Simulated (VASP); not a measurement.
# Al2BN in VASP: single point with PBE

Aim: the single point of Al2BN with PBE.

Program: VASP 6.6.1. These are calculated values, not measurements. Logs are shortened: lines on timing, memory, paths and dates and some standing lists are left out, and cuts for length are marked.

## 1. The cell of the first run

The cell holds a disordered packing, 4 atoms: a = 3.677 Å, b = 3.775 Å, c = 2.773 Å, α = 88.47°, β = 104.55°, γ = 96.25°.

## 2. Single point, PBE

File INCAR:

```
ALGO = Normal ; EDIFF = 1E-6
ENCUT = 520 ; GGA = PE
GGA_COMPAT = F ; ISIF = 2
ISMEAR = -1 ; LASPH = T
LCHARG = T ; LELF = T
LREAL = F ; LVHAR = T
LWAVE = F ; NBANDS = 15
NELM = 120 ; PREC = Accurate
SIGMA = 0.1
```

File KPOINTS:

```
Automatic mesh
0
Gamma
  5 5 7
  0.5 0.5 0
```

File POSCAR:

```
Al2BN
1.0
    3.6694160000     -0.2252080000     -0.0734950000
   -0.1866050000      3.7609990000     -0.2666060000
   -0.6298990000      0.2336640000      2.6902230000
B Al N
1 2 1
Direct
    0.6498900000      0.8174830000      0.7591370000
    0.1636440000      0.4658210000      0.7738730000
    0.1586820000      0.9670350000      0.2721170000
    0.6902660000      0.2091610000      0.3150790000
```

Potentials or basis: VASP PAW PBE potentials, release 64 (B, Al, N).

The run is started by

```
$ cat potpaw_PBE.64/B/POTCAR potpaw_PBE.64/Al/POTCAR potpaw_PBE.64/N/POTCAR > POTCAR
$ mpirun -np 1 vasp_std > vasp.out
```

OUTCAR:

```text
EDIFF = 1E-6
   ENCUT = 520
   GGA = PE
   ISIF = 2
   ISMEAR = -1
   LASPH = T
   LREAL = F
   NELM = 120
   PREC = Accurate

 ion  position               nearest neighbor table
   1  0.650  0.817  0.759-   4 1.92   3 2.08   3 2.09   2 2.12   2 2.42   3 2.58   3 2.68
   2  0.164  0.466  0.774-   4 2.04   1 2.12   3 2.31   3 2.32   3 2.37   3 2.38   4 2.41   1 2.42

   3  0.159  0.967  0.272-   4 2.04   4 2.07   1 2.08   1 2.09   2 2.31   2 2.32   2 2.37   2 2.38
                             1 2.58   1 2.68
   4  0.690  0.209  0.315-   1 1.92   3 2.04   2 2.04   3 2.07   2 2.41

  LATTYP: Found a triclinic cell.
 ALAT       =     2.7728453626
 B/A-ratio  =     2.6629385929
 C/A-ratio  =     3.0952721792
 COS(alpha) =     0.0104175599
 COS(beta)  =     0.4425929022
 COS(gamma) =     0.8761669605

  Lattice vectors:

 A1 = (   0.6298990000,  -0.2336640000,  -2.6902230000)
 A2 = (   4.9292140000,  -0.6925360000,  -5.4539410000)
 A3 = (  -5.8924290000,  -3.7779110000,  -4.9668500000)

Analysis of symmetry for initial positions (statically):
=====================================================================
 Subroutine PRICEL returns:
 Original cell was already a primitive cell.

 Routine SETGRP: Setting up the symmetry group for a
 triclinic supercell.

 Subroutine GETGRP returns: Found  1 space group operations
 (whereof  1 operations were pure point group operations)
 out of a pool of  2 trial point group operations.

The static configuration has the point symmetry C_1 .

Analysis of symmetry for dynamics (positions and initial velocities):
=====================================================================
 Subroutine PRICEL returns:
 Original cell was already a primitive cell.

 Routine SETGRP: Setting up the symmetry group for a
 triclinic supercell.

 Subroutine GETGRP returns: Found  1 space group operations
 (whereof  1 operations were pure point group operations)
 out of a pool of  2 trial point group operations.

The dynamic configuration has the point symmetry C_1 .

 Subroutine INISYM returns: Found  1 space group operations
 (whereof  1 operations are pure point group operations),
 and found     1 'primitive' translations

----------------------------------------------------------------------------------------

                                     Primitive cell

  volume of cell :      37.0337

  direct lattice vectors                    reciprocal lattice vectors
[... 102 lines left out ...]
   NELECT =      14.0000    total number of electrons
   NUPDOWN=      -1.0000    fix difference up-down
   EMIN   =  10.00;   EMAX   =-10.00  energy-range for DOS
   EFERMI =   0.00;   METHOD = LEGACY
   ISMEAR =    -1;   SIGMA  =   0.10  broadening in eV -4-tet -1-fermi 0-gaus
   EFERMI_NEDOS =   21; number of points for ismear=-14 and -15
   IALGO  =     38    algorithm
   IMIX   =      4    mixing-type and parameters
     AMIX     =   0.40;   BMIX     =  1.00
     AMIX_MAG =   1.60;   BMIX_MAG =  1.00
  volume/ion in A,a.u.               =       9.26        62.48
  Fermi-wavevector in a.u.,A,eV,Ry     =   1.183728  2.236921 19.064642  1.401212
  Thomas-Fermi vector in A             =   2.319956
   LORBIT       =      0    0 simple, 1 ext, 2 COOP (PROOUT), +10 PAW based schemes
   GGA     = PE    functional components
   LHFCALC =     F    Hartree Fock is set to
   AEXX    =    0.0000 exact exchange contribution
   IVDW    =     0    specifies the selected vdW correction
   LEPSILON=     F    determine dielectric tensor
   LRPA    =     F    only Hartree local field effects (RPA)
 non-spin polarized calculation
  energy-cutoff  :      520.00
  volume of cell :       37.03
 maximum number of plane-waves:      1010
   NGX = 13   NGY = 15   NGZ = 11

 number of electron      13.9999999 magnetization

 Free energy of the ion-electron system (eV)
  ---------------------------------------------------
  ext. energy  EPLUGINS =         0.00000000
  ---------------------------------------------------
  free energy    TOTEN  =       -17.91300712 eV

  energy without entropy =      -17.87980148  energy(sigma->0) =      -17.89640430

 E-fermi :  10.4531     XC(G=0): -11.8210

 val. band max:       10.4330089343   @ k =   0.3000   0.1000   0.4286
 cond. band min:      10.4893202493   @ k =  -0.1000  -0.3000   0.4286
 fundamental gap:      0.0563113149
 Fermi energy:        10.4530657028

 k-point     1 :       0.1000    0.1000   -0.0000
  band No.  band energies     occupation
      1      -7.2931      2.00000
      2       0.3449      2.00000
      3       2.9393      2.00000
      4       4.3142      2.00000
      5       7.7189      2.00000
      6       7.8612      2.00000
      7       8.7590      2.00000
      8      11.8718      0.00000
      9      13.2292      0.00000
     10      14.8496      0.00000
     11      16.1131      0.00000
     12      17.4261      0.00000
     13      18.7470      0.00000
     14      20.2960      0.00000
[... 401 lines left out ...]
      2      -1.2621      2.00000
      3       2.8376      2.00000
      4       5.6005      2.00000
      5       6.1270      2.00000
      6       8.2392      2.00000
      7       8.9465      2.00000
      8      11.8525      0.00000
      9      12.8276      0.00000
     10      14.3316      0.00000
     11      16.6337      0.00000
     12      17.5134      0.00000
     13      19.7539      0.00000
     14      21.4494      0.00000
     15      22.5484      0.00000

 [... further k-points ...]

------------------------ aborting loop because EDIFF is reached ----------------------------------------

  FORCE on cell =-STRESS in cart. coord.  units (eV):
  Direction    XX          YY          ZZ          XY          YZ          ZX
  --------------------------------------------------------------------------------------
  -------------------------------------------------------------------------------------
  Total        3.2440865     13.4464576     10.6361676      0.2436584     -1.3315117      1.0618866
  in kB      140.3479530    581.7301094    460.1493644     10.5413209    -57.6047972     45.9400851
  external PRESSURE =     394.0758089 kB  Pullay stress =       0.0000000 kB

 VOLUME and BASIS-vectors are now :
 -----------------------------------------------------------------------------
  energy-cutoff  :      520.00
  volume of cell :       37.03
      direct lattice vectors                 reciprocal lattice vectors
     3.669416000 -0.225208000 -0.073495000     0.274890880  0.018090123  0.062792742
    -0.186605000  3.760999000 -0.266606000     0.015895977  0.265305840 -0.019321656
    -0.629899000  0.233664000  2.690223000     0.009085146  0.026786501  0.371517039

 POSITION                                       TOTAL-FORCE (eV/Angst)
 -----------------------------------------------------------------------------------
      1.75399      3.10558      1.77654         0.907118      2.056975     -0.885274
      0.02609      1.89592      1.94567        -0.821263      0.214331     -0.036069
      0.23041      3.66487      0.46258         0.131237      0.464807      0.047450
      2.29537      0.70482      0.74114        -0.217092     -2.736113      0.873893
 -----------------------------------------------------------------------------------
    total drift:                                0.000118      0.000171      0.000028

  FREE ENERGIE OF THE ION-ELECTRON SYSTEM (eV)
  ---------------------------------------------------
  free  energy   TOTEN  =       -17.9130071207 eV

  energy  without entropy=      -17.8798014761  energy(sigma->0) =      -17.89640430
```

OSZICAR:

```text
N       E                     dE             d eps       ncg     rms          rms(c)
DAV:   1     0.284238813574E+02    0.28424E+02   -0.61626E+03  2640   0.825E+02
DAV:   2    -0.166381876046E+02   -0.45062E+02   -0.40980E+02  3538   0.152E+02
DAV:   3    -0.186271316524E+02   -0.19889E+01   -0.19784E+01  3438   0.314E+01
DAV:   4    -0.186384929671E+02   -0.11361E-01   -0.11360E-01  3291   0.269E+00
DAV:   5    -0.186386305237E+02   -0.13756E-03   -0.13755E-03  3473   0.298E-01    0.615E+00
DAV:   6    -0.180564221887E+02    0.58221E+00   -0.25343E+00  3389   0.107E+01    0.326E+00
DAV:   7    -0.179451929390E+02    0.11123E+00   -0.37069E-01  3361   0.464E+00    0.199E+00
DAV:   8    -0.179155571068E+02    0.29636E-01   -0.59636E-02  3326   0.154E+00    0.503E-01
DAV:   9    -0.179131070783E+02    0.24500E-02   -0.52426E-03  3487   0.515E-01    0.170E-01
DAV:  10    -0.179130097299E+02    0.97348E-04   -0.74088E-04  3417   0.213E-01    0.849E-02
DAV:  11    -0.179130083581E+02    0.13718E-05   -0.10843E-04  3228   0.716E-02    0.247E-02
DAV:  12    -0.179130072394E+02    0.11187E-05   -0.88947E-06  3494   0.209E-02    0.106E-02
DAV:  13    -0.179130071207E+02    0.11865E-06   -0.84449E-07  1523   0.684E-03
   1 F= -.17913007E+02 E0= -.17896404E+02  d E =-.332056E-01
```

stdout:

```text
POSCAR found type information on POSCAR B AlN
 POSCAR found :  3 types and       4 ions
 scaLAPACK will be used
 LDA part: xc-table for (Slater+PW92), standard interpolation
 POSCAR, INCAR and KPOINTS ok, starting setup
 FFT: planning ... GRIDC
 FFT: planning ... GRID_SOFT
 FFT: planning ... GRID
 WAVECAR not read
 entering main loop
```

Run time: 26 s. Hardware: 1 thread of Intel Xeon 8481C, shared host; peak memory 0.18 GiB.

What came out:

```
Free energy            : -17.9130 eV
Pressure               : 39.4 GPa
Largest force          : 2.880 eV/Å
Band gap on the k mesh : zero (bands 7 and 8 overlap by 2.18 eV)
```

Forces in eV/Å, atoms in the order of the input:
```
B    0.907  2.057 -0.885
Al  -0.821  0.214 -0.036
Al   0.131  0.465  0.047
N   -0.217 -2.736  0.874
```

Levels at points of the mesh, in eV from the Fermi level:
| k point | band 3 | band 4 | band 5 | band 6 | band 7 | band 8 | band 9 | band 10 | band 11 | band 12 |
| --- | --- | --- | --- | --- | --- | --- | --- | --- | --- | --- |
| (0.50, 0.50, 0.00) | -10.01 | -9.08 | -2.36 | -0.61 | 1.13 | 1.49 | 3.65 | 5.76 | 7.55 | 8.59 |

The gap in the log of VASP goes by the Fermi energy; the results here count the filled bands.